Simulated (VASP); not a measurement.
Here is a VASP 6.6.1 calculation.

INCAR

```
ALGO     = Normal         # electronic algorithm
EDIFF    = 1E-7           # SCF threshold, eV
ENCUT    = 520            # plane-wave cutoff, eV
GGA      = PE             # functional
ISIF     = 2              # what is computed and relaxed
ISMEAR   = 0              # smearing method
IVDW     = 12             # dispersion correction
LASPH    = True           # aspherical terms in the spheres
LCHARG   = False          # write CHGCAR
LREAL    = False          # projectors in reciprocal space
LWAVE    = False          # write WAVECAR
NBANDS   = 22             # bands
NELM     = 60             # most SCF steps
PREC     = Accurate       # precision mode
SIGMA    = 0.05           # smearing width, eV
```

Contents of KPOINTS:

```
k-points
0
Gamma
  8 8 4
```

File POSCAR:

```
F
1.0
    2.9439803403     -1.8711787315      0.3106868837
    2.9439803403      1.8711787315      0.3106868837
   -0.8733179571      0.0000000000      7.0481604674
F
4
Direct
    0.9138648456      0.5855481450      0.1189334613
    0.4144518550      0.0861351544      0.3810665387
    0.0861351544      0.4144518550      0.8810665387
    0.5855481450      0.9138648456      0.6189334613
```

Potentials or basis: VASP PAW PBE potentials, release 64 (F).

Launch:

```bash
$ cat potpaw_PBE.64/F/POTCAR > POTCAR
$ mpirun -np 1 vasp_std > vasp.out
```

What does it give for the dispersion energy per atom?

-0.029 eV.

Estimate the largest force.

3.190 eV/Å.

Estimate the band gap on the k mesh.

0.31 eV.

Stress tensor (GPa, compression positive):
```
 -1.04   0.00   3.02
  0.00  -6.26   0.00
  3.02   0.00 -24.70
```

Caveat: the cell differs from its parent crystal (atoms shifted along a free coordinate); the stress differs along the axes, from -25 to -1 GPa; forces of over 1 eV/Å act on the atoms, so gaps and moduli don't describe the material at rest. A k mesh can miss the band edges.

Run time: the PBE+D3(BJ) single point behind this (4 atoms in its input) took 69 s (wall time) on one MPI rank of Intel Xeon 6975P-C (Granite Rapids). The host was shared with other jobs.
